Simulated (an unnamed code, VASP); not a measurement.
# Two plane-wave programs on Na3Sc

```
Na Sc
1.0
     5.04331    0.00000    0.00000
     0.00000    5.04331    0.00000
     0.00000    0.00000    4.99855
Na Sc
3 1
Direct
  0.00000 0.50000 0.50000
  0.50000 0.00000 0.50000
  0.50000 0.50000 0.00000
  0.00000 0.00000 0.00000
```

Alike in both runs: functional PBE; k mesh 4 × 4 × 4; occupations gaussian, width 0.1 eV; no spin polarisation.

The unnamed code relaxed the structure, and its values are those at the end. VASP's run is a single point on that final structure, the one shown.

|  | VASP | unnamed code |
| --- | --- | --- |
| version | VASP 6.6.1 | unnamed code |
| potentials or method | VASP PAW PBE potentials, release 64 (Na_pv, Sc_sv) | scalar-relativistic, plane waves, PAW |
| plane-wave cutoff (eV) | 520 | 420 |
| valence electrons in the cell | 32 | 38 |

```tsv
	VASP	unnamed code	unnamed code less VASP
gap on the k mesh at the Fermi level (eV)	none	none	-
pressure (GPa)	0.0	0.0	0.00
```

A gap of «none» marks a metal or a gap that the smearing closes. With one functional, cell and mesh, what is left measures potentials, basis and numerics. VASP's potentials hold 32 valence electrons a cell and the unnamed code's 38, so a difference there can come from the potentials and not from the codes.

How long it took:

|  | unnamed code | VASP |
| --- | --- | --- |
| wall time | 11 s | not given |
| run on | 1 thread | 1 core |
| processor | Intel Xeon 6975P-C (Granite Rapids) | virtual AMD Turin |
| launch command | `dft run input.yaml --threads 1 --pin off --max-ram 2560MiB --backend cpu --events-out ev --progress --plain --runs-dir out` | `mpirun -np 1 vasp_std > vasp.out` |

Each run was timed once on a shared host, so it is rough. The unnamed code's time covers its whole relaxation, of 9 steps. The unnamed code was a development build. These times show the scale of the cost.
